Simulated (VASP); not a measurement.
The system is AlAs.

```
Al As
1.0
    -0.02768    2.83892    2.83892
     2.83892   -0.02768    2.83892
     2.81125    2.81125    0.00000
Al As
1 1
Direct
  0.99862 0.99862 0.00138
  0.25138 0.25138 0.24862
```

This cell differs from its parent crystal: shear xy strain -1.9%.

Base run:

- Program: VASP 6.6.1
- Functional: r2SCAN
- Potentials or basis: VASP PAW PBE potentials, release 64 (Al, As)
- Cutoff: 550 eV
- k mesh: 8 × 8 × 8
- Occupations: gaussian, width 0.01 eV
- Spin: no spin polarisation

Its results: band gap on the k mesh 1.70 eV (least direct gap 2.53 eV); pressure 0.0 GPa.

Task: The run is repeated on the same cell with these changes: functional from r2SCAN to PBE; cutoff from 550 eV to 500 eV; occupations from gaussian, width 0.01 eV to fermi-dirac, width 0.02 eV. What comes out?

Result: Band gap on the k mesh 1.35 eV (least direct gap 1.90 eV); pressure 2.1 GPa.

Caveats: the PAW data sets were made with another functional, which shifts forces and pressure a little (at least some runs).

A k mesh can miss the band edges.

Wall times with 2 atoms in the input: PBE single point, 28 s; r2SCAN single point, 96 s. They ran on one MPI rank of Intel Xeon Platinum 8488C (Sapphire Rapids). Launch command: `mpirun -np 1 vasp_std > vasp.out`. The times give a sense of scale, and aren't a controlled comparison. The hosts were shared with other jobs.
